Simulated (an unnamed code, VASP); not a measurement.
# SbP: VASP beside the unnamed code

```
CELL_PARAMETERS angstrom
0.00000 2.92111 2.92111
2.92111 0.00000 2.92111
2.92111 2.92111 0.00000
ATOMIC_POSITIONS crystal
Sb 0.00000 0.00000 0.00000
P 0.25000 0.25000 0.25000
```

Alike in both runs: task relaxation of cell and atoms; functional PBEsol; k mesh 11 × 11 × 11; occupations fermi-dirac, width 0.08 eV; no spin polarisation.

```csv
,VASP,unnamed code
version,VASP 6.6.1,unnamed code
potentials or method,"VASP PAW PBE potentials, release 64 (Sb, P)","PAW with the unnamed code's default frozen-core files, scalar-relativistic"
plane-wave cutoff (eV),600,420
valence electrons in the cell,10,20
```

VASP gave:

| Item | Value |
| --- | --- |
| relaxed volume (Å³/atom) | 29.92 |
| relaxed length of the cell vector where the two differ most in proportion (Å) | 4.390 |

Task: What did the unnamed code give for the same quantities?

Result: Relaxed volume (Å³/atom): 29.85; relaxed length of the cell vector where the two differ most in proportion (Å): 4.387.

VASP's potentials were made for PBE, not for PBEsol. VASP's potentials hold 10 valence electrons a cell and the unnamed code's 20, so a difference there can come from the potentials and not from the codes.

Neither program's run includes spin-orbit coupling. Noted on VASP's run: the volume moved by over 15 %.

Run times:

- unnamed code: 28 s of wall time on 1 thread of an Arm Neoverse V1, started by `dft run input.yaml --threads 1 --pin off --max-ram 2048MiB --backend cpu --events-out ev --progress --plain --runs-dir out`.

Each run was timed once on a host shared with other jobs, which can slow it. The unnamed code's time covers its whole relaxation, of 7 steps. The unnamed code was a development build. These times show the scale of the cost.
